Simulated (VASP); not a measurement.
Write the native input for VASP 6.6.1 that does the following.

```yaml
Task: relaxation of cell and atoms
Functional: LDA
Potentials_or_basis: VASP PAW LDA potentials, release 64 (Br)
Cutoff: 500 eV
k_mesh: 15 × 15 × 15
Occupations: fermi-dirac, width 0.1 eV
Spin: no spin polarisation
Target_pressure: 35 GPa
Dipole_correction: no
Further_INCAR_settings: ALGO = Normal; EDIFF = 1e-07; IBRION = 2; EDIFFG = -0.005; NSW = 60; ISIF = 3
```

The structure of Br lies in POSCAR:

```
Br
1.0
    0.0000000000      2.0215548868      2.0215548868
    2.0215548868      0.0000000000      2.0215548868
    2.0215548868      2.0215548868      0.0000000000
Br
1
Direct
    0.0000000000      0.0000000000      0.0000000000
```

These files were run (other wordings do the same):

INCAR

```
ALGO     = Normal         # electronic algorithm
EDIFF    = 1E-7           # SCF threshold, eV
EDIFFG   = -0.005         # ionic threshold
ENCUT    = 500            # plane-wave cutoff, eV
GGA      = CA             # functional
GGA_COMPAT= False        
IBRION   = 2              # ionic algorithm
ISIF     = 3              # what is computed and relaxed
ISMEAR   = -1             # smearing method
LASPH    = True           # aspherical terms in the spheres
LCHARG   = False          # write CHGCAR
LREAL    = False          # projectors in reciprocal space
LWAVE    = False          # write WAVECAR
NELM     = 120            # most SCF steps
NELMIN   = 4            
NSW      = 60             # ionic steps
PREC     = Accurate       # precision mode
PSTRESS  = 350.0        
SIGMA    = 0.1            # smearing width, eV
```

KPOINTS

```
k-points
0
Gamma
  15 15 15
```

Potentials or basis: VASP PAW LDA potentials, release 64 (Br).

Run with:

```sh
$ cat potpaw_LDA.64/Br/POTCAR > POTCAR
$ mpirun -np 1 vasp_std > vasp.out
```

Results of the run:

```
Pressure after relaxing : 35.0 GPa
Band gap on the k mesh  : zero (an odd number of electrons rules out a gap without spin polarisation)
```

Caveat: the cell is relaxed towards a set pressure, so the run minimises the enthalpy, not the energy; an odd number of electrons without spin polarisation forces a metal; a magnetic or distorted state may lie lower.

Run time: 15 s on 1 thread of Intel(R) Xeon(R) Processor (Emerald Rapids), on a shared host, peak memory 0.13 GiB.
